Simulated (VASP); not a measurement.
# Na4AgS3 (P6/mmm) in VASP: notebook

The runs below take Na4AgS3 through single point, with PBE.

Everything below comes from runs of VASP 6.6.1. Logs are shortened: lines on timing, memory, paths and dates and some standing lists are left out, and cuts for length are marked.

## 1. The cell of the first run

It takes space group P6/mmm (No. 191, hexagonal). The conventional cell has a = 6.523 Å, b = 6.523 Å, c = 5.234 Å, α = 90.00°, β = 90.00°, γ = 120.00°. Na (site symmetry mmm) has 2 S at 2.62 Å and 6 Na at 3.26 Å within 3.5 Å. Na (site symmetry 6/mmm) has 2 Ag at 2.62 Å and 6 Na at 3.26 Å within 3.5 Å. Ag (site symmetry 6/mmm) has 2 Na at 2.62 Å and 6 S at 3.26 Å within 3.5 Å. S (site symmetry mmm) has 2 Na at 2.62 Å and 4 S at 3.26 Å and 2 Ag at 3.26 Å within 3.5 Å.

The cell was generated, and may not be a known phase.

## 2. Single point, PBE

The input, INCAR:

```
ALGO = Normal ; EDIFF = 1E-6
ENCUT = 500 ; GGA = PE
GGA_COMPAT = False ; ISIF = 2
ISMEAR = 0 ; LASPH = True
LCHARG = False ; LREAL = False
LWAVE = False ; NBANDS = 38
NELM = 120 ; PREC = Accurate
SIGMA = 0.15
```

The input, KPOINTS:

```
k-points
0
Gamma
  3 3 2
```

The input, POSCAR:

```
Na4AgS3
1.0
    6.5230541144      0.0000000000      0.0000000000
   -3.2615270572      5.6491305733      0.0000000000
    0.0000000000      0.0000000000      5.2341051452
Na Ag S
4 1 3
Direct
    0.5000000000      0.0000000000      0.0000000000
    0.0000000000      0.5000000000      0.0000000000
    0.5000000000      0.5000000000      0.0000000000
    0.0000000000      0.0000000000      0.0000000000
    0.0000000000      0.0000000000      0.5000000000
    0.5000000000      0.0000000000      0.5000000000
    0.0000000000      0.5000000000      0.5000000000
    0.5000000000      0.5000000000      0.5000000000
```

Potentials or basis: VASP PAW PBE potentials, release 64 (Na_pv, Ag, S).

Launch:

```bash
cat potpaw_PBE.64/Na_pv/POTCAR potpaw_PBE.64/Ag/POTCAR potpaw_PBE.64/S/POTCAR > POTCAR
mpirun -np 1 vasp_std > vasp.out
```

OUTCAR:

```text
EDIFF = 1E-6
   ENCUT = 500
   GGA = PE
   ISIF = 2
   ISMEAR = 0
   LASPH = True
   LREAL = False
   NELM = 120
   PREC = Accurate

 ion  position               nearest neighbor table
   1  0.500  0.000  0.000-   6 2.62   6 2.62
   2  0.000  0.500  0.000-   7 2.62   7 2.62
   3  0.500  0.500  0.000-   8 2.62   8 2.62
   4  0.000  0.000  0.000-   5 2.62   5 2.62
   5  0.000  0.000  0.500-   4 2.62   4 2.62
   6  0.500  0.000  0.500-   1 2.62   1 2.62
   7  0.000  0.500  0.500-   2 2.62   2 2.62
   8  0.500  0.500  0.500-   3 2.62   3 2.62

  LATTYP: Found a hexagonal cell.
 ALAT       =     6.5230541144
 C/A-ratio  =     0.8024010001

  Lattice vectors:

 A1 = (   6.5230541144,   0.0000000000,   0.0000000000)
 A2 = (  -3.2615270572,   5.6491305733,   0.0000000000)
 A3 = (   0.0000000000,   0.0000000000,   5.2341051452)

Analysis of symmetry for initial positions (statically):
=====================================================================
 Subroutine PRICEL returns:
 Original cell was already a primitive cell.

 Routine SETGRP: Setting up the symmetry group for a
 hexagonal supercell.

 Subroutine GETGRP returns: Found 24 space group operations
 (whereof 24 operations were pure point group operations)
 out of a pool of 24 trial point group operations.

The static configuration has the point symmetry D_6h.

Analysis of symmetry for dynamics (positions and initial velocities):
=====================================================================
 Subroutine PRICEL returns:
 Original cell was already a primitive cell.

 Routine SETGRP: Setting up the symmetry group for a
 hexagonal supercell.

 Subroutine GETGRP returns: Found 24 space group operations
 (whereof 24 operations were pure point group operations)
 out of a pool of 24 trial point group operations.

The dynamic configuration has the point symmetry D_6h.

 Subroutine INISYM returns: Found 24 space group operations
 (whereof 24 operations are pure point group operations),
 and found     1 'primitive' translations

----------------------------------------------------------------------------------------

                                     Primitive cell

  volume of cell :     192.8746

  direct lattice vectors                    reciprocal lattice vectors
     6.523054114  0.000000000  0.000000000     0.153302423  0.088509195  0.000000000
    -3.261527057  5.649130573  0.000000000     0.000000000  0.177018390  0.000000000
     0.000000000  0.000000000  5.234105145     0.000000000  0.000000000  0.191054626

  length of vectors
     6.523054114  6.523054114  5.234105145     0.177018390  0.177018390  0.191054626

  position of ions in fractional coordinates (direct lattice)
     0.500000000  0.000000000  0.000000000
     0.000000000  0.500000000  0.000000000
     0.500000000  0.500000000  0.000000000
     0.000000000  0.000000000  0.000000000
     0.000000000  0.000000000  0.500000000
     0.500000000  0.000000000  0.500000000
     0.000000000  0.500000000  0.500000000
     0.500000000  0.500000000  0.500000000

  ion indices of the primitive-cell ions
   primitive index   ion index
                 1           1
                 2           2
                 3           3
                 4           4
                 5           5
                 6           6
                 7           7
                 8           8

----------------------------------------------------------------------------------------

 KPOINTS: k-points

Automatic generation of k-mesh.
 Grid dimensions read from file:
 generate k-points for:    3    3    2

 Generating k-lattice:

  Cartesian coordinates                     Fractional coordinates (reciprocal lattice)
     0.051100808  0.029503065  0.000000000     0.333333333  0.000000000  0.000000000
     0.000000000  0.059006130  0.000000000     0.000000000  0.333333333  0.000000000
     0.000000000  0.000000000  0.095527313     0.000000000  0.000000000  0.500000000

  Length of vectors
     0.059006130  0.059006130  0.095527313

  Shift w.r.t. Gamma in fractional coordinates (k-lattice)
     0.000000000  0.000000000  0.000000000

 Subroutine IBZKPT returns following result:
 ===========================================

 Found      6 irreducible k-points:

 Following reciprocal coordinates:
            Coordinates               Weight
  0.000000  0.000000  0.000000      1.000000
  0.333333 -0.000000  0.000000      6.000000
  0.333333  0.333333  0.000000      2.000000
  0.000000  0.000000  0.500000      1.000000
  0.333333 -0.000000  0.500000      6.000000
  0.333333  0.333333  0.500000      2.000000
   k-points           NKPTS =      6   k-points in BZ     NKDIM =      6   number of bands    NBANDS=     38
   number of dos      NEDOS =    301   number of ions     NIONS =      8
   total plane-waves  NPLWV =  92160
   dimension x,y,z NGX =    48 NGY =   48 NGZ =   40
   dimension x,y,z NGXF=    96 NGYF=   96 NGZF=   80
   ions per type =               4   1   3
   NGX,Y,Z   is equivalent  to a cutoff of  12.23, 12.23, 12.70 a.u.
   NGXF,Y,Z  is equivalent  to a cutoff of  24.47, 24.47, 25.41 a.u.
 SYSTEM =  unknown system
   PREC   = accura    normal or accurate (medium, high low for compatibility)
   ISTART =      0    job   : 0-new  1-cont  2-samecut
   ICHARG =      2    charge: 1-file 2-atom 10-const
   ISPIN  =      1    spin polarized calculation?
   LNONCOLLINEAR =      F non collinear calculations
   LSORBIT =      F    spin-orbit coupling
   LASPH  =      T    aspherical Exc in radial PAW
   ENCUT  =  500.0 eV  36.75 Ry    6.06 a.u.  11.89 11.89  9.54*2*pi/ulx,y,z
   NELM   =    120;   NELMIN=  2; NELMDL= -5     # of ELM steps
   EDIFF  = 0.1E-05   stopping-criterion for ELM
   LREAL  =      F    real-space projection
   EDIFFG = 0.1E-04   stopping-criterion for IOM
   NSW    =      0    number of steps for IOM
   IBRION =     -1    ionic relax: 0-MD 1-quasi-New 2-CG
   NFREE  =      0    steps in history (QN), initial steepest desc. (CG)
   ISIF   =      2    stress and relaxation
   ISYM   =      2    0-nonsym 1-usesym 2-fastsym
   POTIM  = 0.5000    time-step for ionic-motion
   TEBEG  =    0.0;   TEEND  =   0.0 temperature during run
   PSTRESS=    0.0 pullay stress
   NELECT =      57.0000    total number of electrons
   NUPDOWN=      -1.0000    fix difference up-down
   EMIN   =  10.00;   EMAX   =-10.00  energy-range for DOS
   EFERMI =   0.00;   METHOD = LEGACY
   ISMEAR =     0;   SIGMA  =   0.15  broadening in eV -4-tet -1-fermi 0-gaus
   EFERMI_NEDOS =   21; number of points for ismear=-14 and -15
   IALGO  =     38    algorithm
   IMIX   =      4    mixing-type and parameters
     AMIX     =   0.40;   BMIX     =  1.00
     AMIX_MAG =   1.60;   BMIX_MAG =  1.00
  volume/ion in A,a.u.               =      24.11       162.70
  Fermi-wavevector in a.u.,A,eV,Ry     =   1.090456  2.060663 16.178607  1.189094
  Thomas-Fermi vector in A             =   2.226681
   LORBIT       =      0    0 simple, 1 ext, 2 COOP (PROOUT), +10 PAW based schemes
   GGA     = PE    functional components
   LHFCALC =     F    Hartree Fock is set to
   AEXX    =    0.0000 exact exchange contribution
   IVDW    =     0    specifies the selected vdW correction
   LEPSILON=     F    determine dielectric tensor
   LRPA    =     F    only Hartree local field effects (RPA)
 non-spin polarized calculation
 Gauss-broadening in eV      SIGMA  =   0.15
  energy-cutoff  :      500.00
  volume of cell :      192.87
 maximum number of plane-waves:      4933
 NGX is ok and might be reduce to    48

 number of electron      57.0000003 magnetization

 Free energy of the ion-electron system (eV)
  ---------------------------------------------------
  ext. energy  EPLUGINS =         0.00000000
  ---------------------------------------------------
  free energy    TOTEN  =       -19.33068899 eV

  energy without entropy =      -19.24233497  energy(sigma->0) =      -19.28651198

 E-fermi :   2.4941     XC(G=0):  -8.3585

 val. band max:        2.4787925543   @ k =   0.0000   0.0000   0.5000
 cond. band min:       2.5306476460   @ k =   0.3333  -0.0000   0.5000
 fundamental gap:      0.0518550917
 Fermi energy:         2.4940634306

 k-point     1 :       0.0000    0.0000    0.0000
  band No.  band energies     occupation
      1     -22.8182      2.00000
      2     -22.8182      2.00000
      3     -22.7966      2.00000
      4     -22.2983      2.00000
      5     -22.2505      2.00000
      6     -22.2505      2.00000
[... 30 lines left out ...]
     37       6.6811      0.00000
     38       7.6262      0.00000

 k-point     2 :       0.3333   -0.0000    0.0000
  band No.  band energies     occupation
      1     -22.8174      2.00000
      2     -22.8159      2.00000
      3     -22.7965      2.00000
      4     -22.2825      2.00000
      5     -22.2493      2.00000
      6     -22.2388      2.00000
[... 30 lines left out ...]
     37       8.1165      0.00000
     38       8.3241      0.00000

 k-point     3 :       0.3333    0.3333    0.0000
  band No.  band energies     occupation
      1     -22.8158      2.00000
      2     -22.8158      2.00000
      3     -22.7965      2.00000
      4     -22.2608      2.00000
      5     -22.2608      2.00000
      6     -22.2385      2.00000
[... 30 lines left out ...]
     37       8.7162      0.00000
     38       8.7162      0.00000

 k-point     4 :       0.0000    0.0000    0.5000
  band No.  band energies     occupation
      1     -22.8184      2.00000
      2     -22.8184      2.00000
      3     -22.8042      2.00000
      4     -22.2982      2.00000
      5     -22.2504      2.00000
      6     -22.2504      2.00000
[... 30 lines left out ...]
     37       8.1232      0.00000
     38       8.5377      0.00000

 k-point     5 :       0.3333   -0.0000    0.5000
  band No.  band energies     occupation
      1     -22.8176      2.00000
      2     -22.8161      2.00000
      3     -22.8041      2.00000
      4     -22.2824      2.00000
      5     -22.2492      2.00000
      6     -22.2387      2.00000
[... 30 lines left out ...]
     37       7.7264      0.00000
     38       8.5748      0.00000

 k-point     6 :       0.3333    0.3333    0.5000
  band No.  band energies     occupation
      1     -22.8160      2.00000
      2     -22.8160      2.00000
      3     -22.8041      2.00000
      4     -22.2608      2.00000
      5     -22.2608      2.00000
      6     -22.2384      2.00000
[... 30 lines left out ...]
     37       7.2289      0.00000
     38       9.2292      0.00000

------------------------ aborting loop because EDIFF is reached ----------------------------------------

  FORCE on cell =-STRESS in cart. coord.  units (eV):
  Direction    XX          YY          ZZ          XY          YZ          ZX
  --------------------------------------------------------------------------------------
  -------------------------------------------------------------------------------------
  Total        0.3550221      0.3550221      0.5216772      0.0000000      0.0000000      0.0000000
  in kB        2.9491100      2.9491100      4.3334859      0.0000000      0.0000000      0.0000000
  external PRESSURE =       3.4105686 kB  Pullay stress =       0.0000000 kB

 VOLUME and BASIS-vectors are now :
 -----------------------------------------------------------------------------
  energy-cutoff  :      500.00
  volume of cell :      192.87
      direct lattice vectors                 reciprocal lattice vectors
     6.523054114  0.000000000  0.000000000     0.153302423  0.088509195  0.000000000
    -3.261527057  5.649130573  0.000000000     0.000000000  0.177018390  0.000000000
     0.000000000  0.000000000  5.234105145     0.000000000  0.000000000  0.191054626

 POSITION                                       TOTAL-FORCE (eV/Angst)
 -----------------------------------------------------------------------------------
      3.26153      0.00000      0.00000        -0.000000      0.000000      0.000000
     -1.63076      2.82457      0.00000         0.000000      0.000000      0.000000
      1.63076      2.82457      0.00000         0.000000      0.000000      0.000000
      0.00000      0.00000      0.00000         0.000000      0.000000      0.000000
      0.00000      0.00000      2.61705         0.000000      0.000000      0.000000
      3.26153      0.00000      2.61705         0.000000      0.000000      0.000000
     -1.63076      2.82457      2.61705         0.000000      0.000000      0.000000
      1.63076      2.82457      2.61705        -0.000000      0.000000      0.000000
 -----------------------------------------------------------------------------------
    total drift:                               -0.000000      0.000000      0.000000

  FREE ENERGIE OF THE ION-ELECTRON SYSTEM (eV)
  ---------------------------------------------------
  free  energy   TOTEN  =       -19.3306889911 eV

  energy  without entropy=      -19.2423349671  energy(sigma->0) =      -19.28651198
```

Run time: 57 s. Hardware: 1 thread of Intel Xeon 8481C, shared host; peak memory 0.3 GiB.

Results:

* Free energy: -19.3307 eV
* Pressure: 0.3 GPa
* Band gap on the k mesh: zero (an odd number of electrons rules out a gap without spin polarisation)

Stress tensor (GPa, compression positive):
```
0.29 0.00 0.00
0.00 0.29 0.00
0.00 0.00 0.43
```

Caveat: the k points lie up to 0.60 Å⁻¹ apart, too coarse for converged energies and pressures of a metal.

## 3. Single point, PBE

This run uses another cell than the first one, of 27.52 Å³/atom.

The input, INCAR:

```
SYSTEM = Na4AgS3
PREC = Accurate
ENCUT = 500
EDIFF = 1E-6
ISMEAR = 0
SIGMA = 0.15
LREAL = .FALSE.
LASPH = .TRUE.
NELM = 120
ALGO = Normal
ISIF = 2
LWAVE = .FALSE.
LCHARG = .TRUE.
GGA = PE
LELF = .TRUE.
LVHAR = .TRUE.
NBANDS = 38
GGA_COMPAT = .FALSE.
```

The input, KPOINTS:

```
Automatic mesh
0
G
  3 3 2
  0 0 0
```

The input, POSCAR:

```
Na4AgS3
1.0
    5.0874090583      0.0000000000      0.0000000000
   -2.5437045291      4.4058254839      0.0000000000
    0.0000000000      0.0000000000      9.8231144858
Na Ag S
4 1 3
Direct
    0.3333333333      0.6666666667      0.5000000000
    0.6666666667      0.3333333333      0.5000000000
    0.3333333333      0.6666666667      0.0000000000
    0.6666666667      0.3333333333      0.0000000000
    0.0000000000      0.0000000000      0.5000000000
    0.0000000000      0.0000000000      0.0000000000
    0.0000000000      0.0000000000      0.2665407465
    0.0000000000      0.0000000000      0.7334592535
```

Potentials or basis: VASP PAW PBE potentials, release 64 (Na_pv, Ag, S).

Launch:

```bash
cat potpaw_PBE.64/Na_pv/POTCAR potpaw_PBE.64/Ag/POTCAR potpaw_PBE.64/S/POTCAR > POTCAR
mpirun -np 1 vasp_std > vasp.out
```

It took 56 s on 1 thread of Intel Xeon 8481C, shared host; peak memory 0.34 GiB.

The run converged. Its results:

```yaml
Free_energy: -22.7340 eV
Pressure: 0.3 GPa
Largest_force: 0.036 eV/Å
Band_gap_on_the_k_mesh: zero (an odd number of electrons rules out a gap without spin polarisation)
```

Forces in eV/Å, atoms in the order of the input:
```
Na   0.000  0.000  0.000
Na   0.000  0.000  0.000
Na   0.000  0.000  0.000
Na   0.000  0.000  0.000
Ag   0.000  0.000  0.000
S    0.000  0.000  0.000
S    0.000  0.000 -0.036
S    0.000  0.000  0.036
```

Stress tensor (GPa, compression positive):
```
0.09 0.00 0.00
0.00 0.09 0.00
0.00 0.00 0.64
```

Levels at points of the mesh, in eV from the Fermi level:
```csv
k point,band 25,band 26,band 27,band 28,band 29,band 30,band 31,band 32
"(0.00, 0.00, 0.00)",-1.24,-1.24,-0.96,-0.96,0.51,1.03,1.94,2.31
"(0.00, 0.00, 0.50)",-1.69,-1.69,-1.27,-0.52,-0.52,0.54,2.32,3.42
```

Caveat: the k points lie up to 0.48 Å⁻¹ apart, too coarse for converged energies and pressures of a metal.

The gap in the log of VASP goes by the Fermi energy; the results here count the filled bands.